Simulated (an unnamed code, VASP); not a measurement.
## Two plane-wave programs on Na4H

File INCAR:

```
PREC = Accurate
ENCUT = 400
EDIFF = 1E-6
ISMEAR = 0
SIGMA = 0.1
LREAL = F
LASPH = T
NELM = 120
ALGO = Normal
ISIF = 2
LWAVE = F
LCHARG = F
LDIPOL = T
IDIPOL = 3
DIPOL = 0.5 0.5 0.283
GGA = PE
NBANDS = 40
GGA_COMPAT = F
NELMDL = -8
```

KPOINTS

```
Automatic mesh
0
Gamma
  4 4 1
```

The input POSCAR:

```
Na4H
1.0
    7.2665054626      0.0000000000      0.0000000000
   -2.4221684875      6.8509270508      0.0000000000
    0.0000000000      0.0000000000     20.9665384335
Na H
8 2
Direct
    0.2500000000      0.2500000000      0.1907801811
    0.2500000000      0.7500000000      0.1907801811
    0.7500000000      0.2500000000      0.1907801811
    0.7500000000      0.7500000000      0.1907801811
    0.0000000000      0.0000000000      0.3322693660
    0.0000000000      0.5000000000      0.3322693660
    0.5000000000      0.0000000000      0.3322693660
    0.5000000000      0.5000000000      0.3322693660
    0.0637974121      0.3333333333      0.3689945509
    0.2695359212      0.3333333333      0.3689945509
```

Input for the unnamed code:

```yaml
crystal:
  lattice:
    - [7.2665054626, 0.0, 0.0]
    - [-2.4221684875, 6.8509270508, 0.0]
    - [0.0, 0.0, 20.9665384335]
  atoms:
    - { symbol: Na, position: [0.25, 0.25, 0.1907801811] }
    - { symbol: Na, position: [0.25, 0.75, 0.1907801811] }
    - { symbol: Na, position: [0.75, 0.25, 0.1907801811] }
    - { symbol: Na, position: [0.75, 0.75, 0.1907801811] }
    - { symbol: Na, position: [0.0, 0.0, 0.332269366] }
    - { symbol: Na, position: [0.0, 0.5, 0.332269366] }
    - { symbol: Na, position: [0.5, 0.0, 0.332269366] }
    - { symbol: Na, position: [0.5, 0.5, 0.332269366] }
    - { symbol: H, position: [0.0637974121, 0.3333333333, 0.3689945509] }
    - { symbol: H, position: [0.2695359212, 0.3333333333, 0.3689945509] }
basis:
  ecutwfc: 420
kpoints:
  mp_grid: { grid: [4, 4, 1] }
hamiltonian:
  xc: pbe
scf:
  occupations: { method: gaussian, width: 0.1 }
output:
  forces: true
  eigenvalues: true
efield:
  axis: 3
  dipole_correction: true
  ramp_width: 0.04
```

Alike in both runs: task single point; functional PBE; k mesh 4 × 4 × 1; occupations gaussian, width 0.1 eV; no spin polarisation.

|  | VASP | unnamed code |
| --- | --- | --- |
| version | VASP 6.6.1 | unnamed code |
| potentials or method | VASP PAW PBE potentials, release 64 (Na_pv, H) | scalar-relativistic, plane waves, PAW |
| plane-wave cutoff (eV) | 400 | 420 |
| valence electrons in the cell | 58 | 74 |

```tsv
	VASP	unnamed code	unnamed code less VASP
gap on the k mesh at the Fermi level (eV)	none	none	-
rms of the force components (eV/Å)	0.717	0.706	-0.0109
```

Atom by atom the forces differ by 0.011 eV/Å (rms over components). A gap of «none» marks a metal or a gap that the smearing closes. VASP's potentials hold 58 valence electrons a cell and the unnamed code's 74, so a difference there can come from the potentials and not from the codes.

Run times:

- unnamed code: 20 s of wall time on 1 thread of an AMD EPYC 7R43 (Zen 3), started by `dft run input.yaml --threads 1 --pin off --max-ram 3072MiB --backend cpu --events-out ev --progress --plain --runs-dir out`.

Each time is that of a single run on a host shared with other jobs, which can slow it. A run may also have computed things that aren't shown. The unnamed code was a development build.
